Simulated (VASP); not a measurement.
# GaSb (F-43m) in VASP: notebook

GaSb is run at these levels: PBEsol; tasks: single point, relaxation of the atoms.

Program: VASP 6.6.1. These are calculated values, not measurements. Logs are shortened: lines on timing, memory, paths and dates and some standing lists are left out, and cuts for length are marked.

## Step 1: The cell of the first run

Symmetry: F-43m, No. 216, cubic system. The conventional cell has a = 6.050 Å, b = 6.050 Å, c = 6.050 Å, α = 90.00°, β = 90.00°, γ = 90.00°. Within 3.5 Å of Ga (site symmetry -43m) lie 4 Sb at 2.62 Å. Within 3.5 Å of Sb (site symmetry -43m) lie 4 Ga at 2.62 Å.

## Step 2: Single point, PBEsol (strained cell)

File INCAR:

```
PREC     = Accurate       # precision mode
ENCUT    = 500            # plane-wave cutoff, eV
EDIFF    = 1E-6           # SCF threshold, eV
ISMEAR   = 0              # smearing method
SIGMA    = 0.1            # smearing width, eV
LREAL    = F              # projectors in reciprocal space
LASPH    = T              # aspherical terms in the spheres
NELM     = 120            # most SCF steps
ALGO     = Normal         # electronic algorithm
ISIF     = 2              # what is computed and relaxed
LWAVE    = F              # write WAVECAR
LCHARG   = T              # write CHGCAR
GGA      = PS             # functional
LELF     = T              # ELF
LVHAR    = T            
NBANDS   = 16             # bands
GGA_COMPAT= F
```

File KPOINTS:

```
regular mesh
0
Gamma
  10 10 10
```

File POSCAR:

```
GaSb
1.0
    0.0000000000      3.0251137357      3.0251137357
    3.0251137357      0.0000000000      3.0251137357
    3.0251137357      3.0251137357      0.0000000000
Ga Sb
1 1
Direct
    0.0000000000      0.0000000000      0.0000000000
    0.2500000000      0.2500000000      0.2500000000
```

Potentials or basis: VASP PAW PBE potentials, release 64 (Ga_d, Sb).

Command:

```bash
$ cat potpaw_PBE.64/Ga_d/POTCAR potpaw_PBE.64/Sb/POTCAR > POTCAR
$ mpirun -np 1 vasp_std > vasp.out
```

OUTCAR:

```text
PREC = Accurate
   ENCUT = 500
   EDIFF = 1E-6
   ISMEAR = 0
   LREAL = F
   LASPH = T
   NELM = 120
   ISIF = 2
   GGA = PS

 ion  position               nearest neighbor table
   1  0.000  0.000  0.000-   2 2.62   2 2.62   2 2.62   2 2.62
   2  0.250  0.250  0.250-   1 2.62   1 2.62   1 2.62   1 2.62

  LATTYP: Found a face centered cubic cell.
 ALAT       =     6.0502274714

  Lattice vectors:

 A1 = (   0.0000000000,   3.0251137357,   3.0251137357)
 A2 = (   3.0251137357,   0.0000000000,   3.0251137357)
 A3 = (   3.0251137357,   3.0251137357,   0.0000000000)

Analysis of symmetry for initial positions (statically):
=====================================================================
 Subroutine PRICEL returns:
 Original cell was already a primitive cell.

 Routine SETGRP: Setting up the symmetry group for a
 face centered cubic supercell.

 Subroutine GETGRP returns: Found 24 space group operations
 (whereof 24 operations were pure point group operations)
 out of a pool of 48 trial point group operations.

The static configuration has the point symmetry T_d .

Analysis of symmetry for dynamics (positions and initial velocities):
=====================================================================
 Subroutine PRICEL returns:
 Original cell was already a primitive cell.

 Routine SETGRP: Setting up the symmetry group for a
 face centered cubic supercell.

 Subroutine GETGRP returns: Found 24 space group operations
 (whereof 24 operations were pure point group operations)
 out of a pool of 48 trial point group operations.

The dynamic configuration has the point symmetry T_d .

 Subroutine INISYM returns: Found 24 space group operations
 (whereof 24 operations are pure point group operations),
 and found     1 'primitive' translations

----------------------------------------------------------------------------------------

                                     Primitive cell

  volume of cell :      55.3675

  direct lattice vectors                    reciprocal lattice vectors
     0.000000000  3.025113736  3.025113736    -0.165283042  0.165283042  0.165283042
     3.025113736  0.000000000  3.025113736     0.165283042 -0.165283042  0.165283042
     3.025113736  3.025113736  0.000000000     0.165283042  0.165283042 -0.165283042

  length of vectors
     4.278156873  4.278156873  4.278156873     0.286278626  0.286278626  0.286278626

  position of ions in fractional coordinates (direct lattice)
     0.000000000  0.000000000  0.000000000
     0.250000000  0.250000000  0.250000000

[... 76 lines left out ...]
   EDIFF  = 0.1E-05   stopping-criterion for ELM
   LREAL  =      F    real-space projection
   EDIFFG = 0.1E-04   stopping-criterion for IOM
   NSW    =      0    number of steps for IOM
   IBRION =     -1    ionic relax: 0-MD 1-quasi-New 2-CG
   NFREE  =      0    steps in history (QN), initial steepest desc. (CG)
   ISIF   =      2    stress and relaxation
   ISYM   =      2    0-nonsym 1-usesym 2-fastsym
   POTIM  = 0.5000    time-step for ionic-motion
   TEBEG  =    0.0;   TEEND  =   0.0 temperature during run
   PSTRESS=    0.0 pullay stress
   NELECT =      18.0000    total number of electrons
   NUPDOWN=      -1.0000    fix difference up-down
   EMIN   =  10.00;   EMAX   =-10.00  energy-range for DOS
   EFERMI =   0.00;   METHOD = LEGACY
   ISMEAR =     0;   SIGMA  =   0.10  broadening in eV -4-tet -1-fermi 0-gaus
   EFERMI_NEDOS =   21; number of points for ismear=-14 and -15
   IALGO  =     38    algorithm
   IMIX   =      4    mixing-type and parameters
     AMIX     =   0.40;   BMIX     =  1.00
     AMIX_MAG =   1.60;   BMIX_MAG =  1.00
  volume/ion in A,a.u.               =      27.68       186.82
  Fermi-wavevector in a.u.,A,eV,Ry     =   1.125677  2.127222 17.240618  1.267150
  Thomas-Fermi vector in A             =   2.262356
   LORBIT       =      0    0 simple, 1 ext, 2 COOP (PROOUT), +10 PAW based schemes
   GGA     = PS    functional components
   LHFCALC =     F    Hartree Fock is set to
   AEXX    =    0.0000 exact exchange contribution
   IVDW    =     0    specifies the selected vdW correction
   LEPSILON=     F    determine dielectric tensor
   LRPA    =     F    only Hartree local field effects (RPA)
 non-spin polarized calculation
 Gauss-broadening in eV      SIGMA  =   0.10
  energy-cutoff  :      500.00
  volume of cell :       55.37
 maximum number of plane-waves:      1422
   NGX = 15   NGY = 15   NGZ = 15

 number of electron      17.9999989 magnetization

 Free energy of the ion-electron system (eV)
  ---------------------------------------------------
  ext. energy  EPLUGINS =         0.00000000
  ---------------------------------------------------
  free energy    TOTEN  =        -8.14390148 eV

  energy without entropy =       -8.14385131  energy(sigma->0) =       -8.14387640

 E-fermi :   5.2121     XC(G=0):  -9.4128

 val. band max:        5.0777652019   @ k =   0.0000   0.0000   0.0000
 cond. band min:       5.3086803536   @ k =   0.0000   0.0000   0.0000
 fundamental gap:      0.2309151518
 Fermi energy:         5.2121296258

 k-point     1 :       0.0000    0.0000    0.0000
  band No.  band energies     occupation
      1      -9.9896      2.00000
      2      -9.9895      2.00000
      3      -9.9895      2.00000
      4      -9.9338      2.00000
      5      -9.9338      2.00000
      6      -6.6641      2.00000
[... 433 lines left out ...]
      3      -9.9678      2.00000
      4      -9.9437      2.00000
      5      -9.9305      2.00000
      6      -4.9761      2.00000
[... 8 lines left out ...]
     15      15.5164      0.00000
     16      15.6081      0.00000

 [... further k-points ...]

------------------------ aborting loop because EDIFF is reached ----------------------------------------

  FORCE on cell =-STRESS in cart. coord.  units (eV):
  Direction    XX          YY          ZZ          XY          YZ          ZX
  --------------------------------------------------------------------------------------
  -------------------------------------------------------------------------------------
  Total        0.6061523      0.6061523      0.6061523     -0.0000000      0.0000000      0.0000000
  in kB       17.5403085     17.5403085     17.5403085     -0.0000000      0.0000000      0.0000000
  external PRESSURE =      17.5403085 kB  Pullay stress =       0.0000000 kB

 VOLUME and BASIS-vectors are now :
 -----------------------------------------------------------------------------
  energy-cutoff  :      500.00
  volume of cell :       55.37
      direct lattice vectors                 reciprocal lattice vectors
     0.000000000  3.025113736  3.025113736    -0.165283042  0.165283042  0.165283042
     3.025113736  0.000000000  3.025113736     0.165283042 -0.165283042  0.165283042
     3.025113736  3.025113736  0.000000000     0.165283042  0.165283042 -0.165283042

 POSITION                                       TOTAL-FORCE (eV/Angst)
 -----------------------------------------------------------------------------------
      0.00000      0.00000      0.00000         0.000000      0.000000      0.000000
      1.51256      1.51256      1.51256        -0.000000     -0.000000     -0.000000
 -----------------------------------------------------------------------------------
    total drift:                                0.000000      0.000000      0.000001

  FREE ENERGIE OF THE ION-ELECTRON SYSTEM (eV)
  ---------------------------------------------------
  free  energy   TOTEN  =        -8.1439014792 eV

  energy  without entropy=       -8.1438513140  energy(sigma->0) =       -8.14387640
```

OSZICAR:

```text
N       E                     dE             d eps       ncg     rms          rms(c)
DAV:   1     0.809805576020E+02    0.80981E+02   -0.84480E+03  1512   0.136E+03
DAV:   2    -0.179210406474E+01   -0.82773E+02   -0.80102E+02  1832   0.298E+02
DAV:   3    -0.813744312881E+01   -0.63453E+01   -0.63317E+01  1752   0.648E+01
DAV:   4    -0.824874940465E+01   -0.11131E+00   -0.11130E+00  1912   0.968E+00
DAV:   5    -0.825124489987E+01   -0.24955E-02   -0.24955E-02  1832   0.130E+00    0.326E+00
DAV:   6    -0.817192947517E+01    0.79315E-01   -0.85008E-02  2080   0.504E+00    0.192E+00
DAV:   7    -0.814354578472E+01    0.28384E-01   -0.46542E-02  1896   0.194E+00    0.371E-01
DAV:   8    -0.814362826879E+01   -0.82484E-04   -0.49449E-03  2008   0.841E-01    0.114E-01
DAV:   9    -0.814390456395E+01   -0.27630E-03   -0.46593E-04  1784   0.165E-01    0.431E-02
DAV:  10    -0.814389323152E+01    0.11332E-04   -0.20034E-05  1944   0.377E-02    0.132E-02
DAV:  11    -0.814390144373E+01   -0.82122E-05   -0.12059E-05  1760   0.246E-02    0.471E-03
DAV:  12    -0.814390147917E+01   -0.35435E-07   -0.42460E-07  1576   0.650E-03
   1 F= -.81439015E+01 E0= -.81438764E+01  d E =-.501652E-04
```

Run time: 38 s. Hardware: 1 thread of Intel Xeon (Emerald Rapids), shared host; peak memory 0.2 GiB.

Results:

```yaml
Free_energy: -8.1439 eV
Pressure: 1.8 GPa
Band_gap_on_the_k_mesh: 0.23 eV
```

Levels at points of the mesh, in eV from the valence-band top:
```tsv
k point	band 7	band 8	band 9	band 10	band 11	band 12
(0.00, 0.00, 0.00)	0.00	0.00	0.00	0.23	2.75	2.75
(0.50, 0.00, 0.00)	-6.57	-1.21	-1.21	0.42	3.72	3.72
(0.50, 0.50, 0.00)	-6.99	-2.71	-2.71	0.80	1.09	8.89
```

Caveat: the cell differs from its parent crystal (strained cell); semilocal functionals underestimate gaps, and a narrow one can read as zero; the PAW data sets were made with another functional, which shifts forces and pressure a little; spin-orbit coupling is left out, which moves the levels of the heavy elements.

## Step 3: Relaxation of the atoms, PBEsol (strained cell)

File INCAR:

```
SYSTEM = GaSb
PREC = Accurate ; ENCUT = 450
EDIFF = 1E-7 ; ISMEAR = 0
SIGMA = 0.1 ; LREAL = .False.
LASPH = .True. ; NELM = 120
ALGO = Normal ; ISIF = 2
LWAVE = .False. ; LCHARG = .False.
GGA = PS ; IBRION = 2
NSW = 60 ; EDIFFG = -0.002
GGA_COMPAT = .False. ; NELMIN = 4
```

File KPOINTS:

```
regular mesh
0
Gamma
  10 10 10
  0 0 0
```

POSCAR is that of step 2.

Potentials or basis: VASP PAW PBE potentials, release 64 (Ga_d, Sb).

Command:

```bash
$ cat potpaw_PBE.64/Ga_d/POTCAR potpaw_PBE.64/Sb/POTCAR > POTCAR
$ mpirun -np 1 vasp_std > vasp.out
```

OUTCAR:

```text
SYSTEM = GaSb
   PREC = Accurate
   ENCUT = 450
   EDIFF = 1E-7
   ISMEAR = 0
   LREAL = .False.
   LASPH = .True.
   NELM = 120
   ISIF = 2
   GGA = PS
   IBRION = 2
   NSW = 60
   EDIFFG = -0.002
   NELMIN = 4

 ion  position               nearest neighbor table
   1  0.000  0.000  0.000-   2 2.62   2 2.62   2 2.62   2 2.62
   2  0.250  0.250  0.250-   1 2.62   1 2.62   1 2.62   1 2.62

[... 577 lines left out ...]

------------------------ aborting loop because EDIFF is reached ----------------------------------------

  FORCE on cell =-STRESS in cart. coord.  units (eV):
  Direction    XX          YY          ZZ          XY          YZ          ZX
  --------------------------------------------------------------------------------------
  -------------------------------------------------------------------------------------
  Total        0.5872259      0.5872259      0.5872259      0.0000000      0.0000000      0.0000000
  in kB       16.9926313     16.9926313     16.9926313      0.0000000      0.0000000      0.0000000
  external PRESSURE =      16.9926313 kB  Pullay stress =       0.0000000 kB

 VOLUME and BASIS-vectors are now :
 -----------------------------------------------------------------------------
  energy-cutoff  :      450.00
  volume of cell :       55.37
      direct lattice vectors                 reciprocal lattice vectors
     0.000000000  3.025113736  3.025113736    -0.165283042  0.165283042  0.165283042
     3.025113736  0.000000000  3.025113736     0.165283042 -0.165283042  0.165283042
     3.025113736  3.025113736  0.000000000     0.165283042  0.165283042 -0.165283042

 POSITION                                       TOTAL-FORCE (eV/Angst)
 -----------------------------------------------------------------------------------
      0.00000      0.00000      0.00000         0.000000     -0.000000     -0.000000
      1.51256      1.51256      1.51256        -0.000000      0.000000      0.000000
 -----------------------------------------------------------------------------------
    total drift:                                0.000000      0.000000      0.000000

  FREE ENERGIE OF THE ION-ELECTRON SYSTEM (eV)
  ---------------------------------------------------
  free  energy   TOTEN  =        -8.1434296721 eV

  energy  without entropy=       -8.1433794362  energy(sigma->0) =       -8.14340455

 reached required accuracy - stopping structural energy minimisation
```

CONTCAR:

```text
GaSb
   1.00000000000000
     0.0000000000000000    3.0251137357000002    3.0251137357000002
     3.0251137357000002    0.0000000000000000    3.0251137357000002
     3.0251137357000002    3.0251137357000002    0.0000000000000000
  Ga              Sb
     1     1
Direct
     0.0000000000000000    0.0000000000000000    0.0000000000000000
     0.2500000000000000    0.2500000000000000    0.2500000000000000

  0.00000000E+00  0.00000000E+00  0.00000000E+00
  0.00000000E+00  0.00000000E+00  0.00000000E+00
```

Run time: 49 s. Hardware: 1 thread of Intel Xeon (Emerald Rapids), shared host; peak memory 0.18 GiB.

Results:

| Item | Value |
| --- | --- |
| Free energy | -8.1434 eV |
| Pressure after relaxing | 1.7 GPa |
| Band gap on the k mesh | 0.23 eV |

Final structure:
```
CELL_PARAMETERS angstrom
0.00000 3.02511 3.02511
3.02511 0.00000 3.02511
3.02511 3.02511 0.00000
ATOMIC_POSITIONS crystal
Ga 0.00000 0.00000 0.00000
Sb 0.25000 0.25000 0.25000
```

Caveat: the cell differs from its parent crystal (strained cell); the relaxation stopped at its first step, so nothing moved; semilocal functionals underestimate gaps, and a narrow one can read as zero; the PAW data sets were made with another functional, which shifts forces and pressure a little; spin-orbit coupling is left out, which moves the levels of the heavy elements. A k mesh can miss the band edges.
